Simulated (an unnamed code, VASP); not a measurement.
# WS2: VASP beside the unnamed code

```xyz
3
Lattice="3.1458 0.0000 0.0000 -1.5729 2.7243 0.0000 0.0000 0.0000 16.1905" Properties=species:S:1:pos:R:3 pbc="T T T"
W     0.0000    1.8162    0.0000
S     1.5729    0.9081   14.6238
S     1.5729    0.9081    1.5667
```

Change from the starting cell: strain along c alone, the other axes held, atoms relaxed: -4.5 %.

Alike in both runs: functional PBEsol; k mesh 12 × 12 × 2; occupations gaussian, width 0.02 eV; no spin polarisation.

The unnamed code relaxed the structure, and its values are those at the end. VASP's run is a single point on that final structure, the one shown.

|  | VASP | unnamed code |
| --- | --- | --- |
| version | VASP 6.6.1 | unnamed code |
| potentials or method | VASP PAW PBE potentials, release 64 (W_sv, S) | scalar-relativistic, plane waves, PAW |
| plane-wave cutoff (eV) | 520 | 420 |
| valence electrons in the cell | 26 | 26 |

The unnamed code gave:

| Quantity | Value |
| --- | --- |
| gap on the k mesh at the Fermi level (eV) | 1.94 |
| least direct gap on the mesh (eV) | 1.94 |
| rms of the force components (eV/Å) | 0.001 |

Which values does VASP return?

gap on the k mesh at the Fermi level (eV): 1.94; least direct gap on the mesh (eV): 1.94; rms of the force components (eV/Å): 0.011.

VASP's potentials were made for PBE, not for PBEsol. The unnamed code's warnings: stress scf threshold loose.

Spin-orbit coupling is off throughout.

Time and hardware:

- unnamed code: 28 s of wall time on 1 thread of an Intel Xeon Platinum 8259CL (Skylake/Cascade Lake), started by `dft run input.yaml --threads 1 --pin off --max-ram 2560MiB --backend cpu --events-out ev --progress --plain --runs-dir out`.

Each time is that of a single run on a shared host, so it is rough. The unnamed code's time covers its whole relaxation, of 4 steps. The unnamed code was a development build. These times show the scale of the cost.
